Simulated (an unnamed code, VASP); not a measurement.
# Lu in VASP and in the unnamed code

```
Lu
1.0
     3.51805    0.00000    0.00000
    -1.75903    3.04672    0.00000
     0.00000    0.00000    5.44608
Lu
2
Direct
  0.33333 0.66667 0.25000
  0.66667 0.33333 0.75000
```

Alike in both runs: task electric field gradients; functional LDA; k mesh 12 × 12 × 7; occupations fermi-dirac, width 0.03 eV; no spin polarisation.

|  | VASP | unnamed code |
| --- | --- | --- |
| version | VASP 6.6.1 | unnamed code |
| potentials or method | VASP PAW PBE potentials, release 64 (Lu) | PAW with the unnamed code's default frozen-core files, scalar-relativistic |
| plane-wave cutoff (eV) | 520 | 420 |
| valence electrons in the cell | 50 | 50 |

The unnamed code gave:

```
pressure (GPa)                                       : -5.2
size of Vzz on the site where it differs most (V/Å²) : 66.1
```

**Question.** Which values does VASP return?

**Answer.** Pressure (GPa): -5.0; size of Vzz on the site where it differs most (V/Å²): 76.6.

VASP's potentials were made for PBE, not for LDA. LDA's correlation is that of Perdew and Zunger in VASP and of Perdew and Wang (1992) in the unnamed code.

Neither program's run includes spin-orbit coupling.

Run times:

- unnamed code: 14 s of wall time on 1 thread of an Arm Neoverse V1, started by `dft run input.yaml --threads 1 --pin off --max-ram 2048MiB --backend cpu --events-out ev --progress --plain --runs-dir out`.

Each run was timed once on a shared host, so it is rough. A run may also have computed things that aren't shown. The unnamed code was a development build.
